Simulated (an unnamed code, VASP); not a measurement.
**BaMgPF: VASP beside the unnamed code**

```
Ba P Mg F
1.0
     4.28511    0.00000    0.00000
     0.00000    4.28511    0.00000
     0.00000    0.00000    9.38064
Ba P Mg F
2 2 2 2
Direct
  0.50000 0.00000 0.15972
  0.00000 0.50000 0.84028
  0.50000 0.00000 0.65657
  0.00000 0.50000 0.34343
  0.50000 0.50000 0.50000
  0.00000 0.00000 0.50000
  0.50000 0.50000 0.00000
  0.00000 0.00000 0.00000
```

Alike in both runs: functional PBEsol; k mesh 6 × 6 × 4; occupations gaussian, width 0.02 eV; no spin polarisation.

The unnamed code relaxed the structure, and its values are those at the end. VASP's run is a single point on that final structure, the one shown.

|  | VASP | unnamed code |
| --- | --- | --- |
| version | VASP 6.6.1 | unnamed code |
| potentials or method | VASP PAW PBE potentials, release 64 (Ba_sv, P, Mg, F) | scalar-relativistic, plane waves, PAW |
| plane-wave cutoff (eV) | 520 | 420 |
| valence electrons in the cell | 48 | 64 |

```csv
,VASP,unnamed code,unnamed code less VASP
gap on the k mesh at the Fermi level (eV),1.66,1.68,+0.022
least direct gap on the mesh (eV),1.66,1.68,+0.022
pressure (GPa),0.7,0.0,-0.68
rms of the force components (eV/Å),0.045,0.000,-0.0451
```

VASP's potentials were made for PBE, not for PBEsol. With one functional, cell and mesh, what is left measures potentials, basis and numerics. VASP's potentials hold 48 valence electrons a cell and the unnamed code's 64, so a difference there can come from the potentials and not from the codes.

Spin-orbit coupling is off throughout.

Run times:

- unnamed code: 38 s of wall time on 4 threads of an Arm Neoverse V2, started by `dft run input.yaml --threads 4 --pin off --max-ram 10240MiB --backend cpu --events-out ev --progress --plain --runs-dir out`.

Each time is that of a single run on a shared host, so it is rough. The unnamed code's time covers its whole relaxation, of 9 steps. The unnamed code was a development build. These times show the scale of the cost.
